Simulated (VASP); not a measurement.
Write the native input for VASP 6.6.1 that does the following.

- Task: single point
- Functional: PBEsol
- Potentials or basis: VASP PAW PBE potentials, release 64 (Cu, Ni, S)
- Cutoff: 600 eV
- k mesh: 4 × 5 × 5
- Occupations: gaussian, width 0.1 eV
- Spin: no spin polarisation
- Dipole correction: no
- Further INCAR settings: ALGO = Normal; EDIFF = 1e-06; NBANDS = 100

The structure of CuNi6S16 lies in POSCAR:

```
CuNi6S16
1.0
   -3.9352880000     -2.2716540000      6.3359770000
    3.9353100000     -2.2714660000      6.3360580000
    0.0001740000      4.5443880000      6.3364700000
Cu Ni S
1 6 16
Direct
    0.5002305214      0.5001635168      0.4995943262
    0.5002633365      0.5001605592      0.9996108033
    0.0002437343      0.0001728363      0.4996209146
    0.0002494885      0.5001569029      0.4996003858
    0.5002562018      0.0001182169      0.9996452165
    0.5002402923      0.0001846428      0.4996261536
    0.0003006031      0.5001085230      0.9996151969
    0.1945792233      0.1944258092      0.1939515884
    0.6964851266      0.6964378837      0.6958932190
    0.9148085871      0.6873844228      0.2008720439
    0.4062502638      0.1921480108      0.6993756634
    0.2015372999      0.9147093134      0.6868347781
    0.7000641487      0.4061442699      0.1915746122
    0.6875127070      0.2013967640      0.9141783476
    0.1922147212      0.6999315621      0.4056050529
    0.3040439521      0.3039185497      0.3033669740
    0.8059536415      0.8058760298      0.8053377004
    0.5942653031      0.8081515746      0.2998564196
    0.0857005887      0.3129074046      0.7983315230
    0.3005011385      0.5941390664      0.8076404556
    0.7989814193      0.0855704687      0.3124228391
    0.8082583012      0.3004020324      0.5936411748
    0.3129514869      0.7989397219      0.0850480111
```

This cell differs from its parent crystal: atoms taken out.

The input as run:

INCAR

```
SYSTEM = CuNi6S16
  PREC = Accurate
  ENCUT = 600
  EDIFF = 1E-6
  ISMEAR = 0
  SIGMA = 0.1
  LREAL = .False.
  LASPH = .True.
  NELM = 120
  ALGO = Normal
  ISIF = 2
  LWAVE = .False.
  LCHARG = .False.
  GGA = PS
  NBANDS = 100
  GGA_COMPAT = .False.
  KPAR = 4
```

KPOINTS

```
regular mesh
0
Gamma
  4 5 5
  0 0 0
```

Potentials or basis: VASP PAW PBE potentials, release 64 (Cu, Ni, S).

Launch:

```bash
$ cat potpaw_PBE.64/Cu/POTCAR potpaw_PBE.64/Ni/POTCAR potpaw_PBE.64/S/POTCAR > POTCAR
$ mpirun -np 4 vasp_std > vasp.out
```

Results of the run:

The pressure is 0.0 GPa. The largest force is 0.160 eV/Å. The band gap on the k mesh is zero (an odd number of electrons rules out a gap without spin polarisation).

Caveat: the cell differs from its parent crystal (atoms taken out); the PAW data sets were made with another functional, which shifts forces and pressure a little; the run has no spin polarisation.

Run time: 15 min on 4 MPI ranks on Intel(R) Xeon(R) 6975P-C (Granite Rapids), on a shared host, peak memory 1.7 GiB a rank.
